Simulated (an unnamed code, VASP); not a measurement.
# O in VASP and in the unnamed code

```xyz
2
Lattice="2.8514 -1.6624 0.0000 2.8514 1.6624 0.0000 -2.3945 0.0000 3.6471" Properties=species:S:1:pos:R:3 pbc="T T T"
O     3.5357    0.0000    3.0797
O    -0.2274    0.0000    0.5674
```

Alike in both runs: task single point; functional PBEsol; k mesh 10 × 10 × 7; occupations fermi-dirac, width 0.05 eV; no spin polarisation.

```csv
,VASP,unnamed code
version,VASP 6.6.1,unnamed code
potentials or method,"VASP PAW PBE potentials, release 64 (O_h)",unnamed-code PAW
plane-wave cutoff (eV),1340,420
valence electrons in the cell,12,12
```

```tsv
	VASP	unnamed code	unnamed code less VASP
gap on the k mesh at the Fermi level (eV)	none	none	-
pressure (GPa)	-3.7	-3.7	-0.06
traceless stress, the component that is largest in VASP (GPa)	2.57	2.77	+0.203
rms of the force components (eV/Å)	0.394	0.490	+0.0955
```

VASP's potentials were made for PBE, not for PBEsol. Atom by atom the forces differ by 0.098 eV/Å (rms over components). A gap of «none» marks a metal or a gap that the smearing closes.

Noted on VASP's run: spin is off for a triplet molecule. Noted on the unnamed code's run: spin is off for a triplet molecule.

Cost of the runs:

- unnamed code: 3.2 s of wall time on 1 thread of an Intel Xeon at 2.3 GHz, started by `dft run input.yaml --threads 1 --pin off --max-ram 3584MiB --backend cpu --events-out ev --progress --plain --runs-dir out`.

Each run was timed once on a shared host, so it is rough. A time includes anything else that the run computed. The unnamed code was a development build. These times show the scale of the cost.
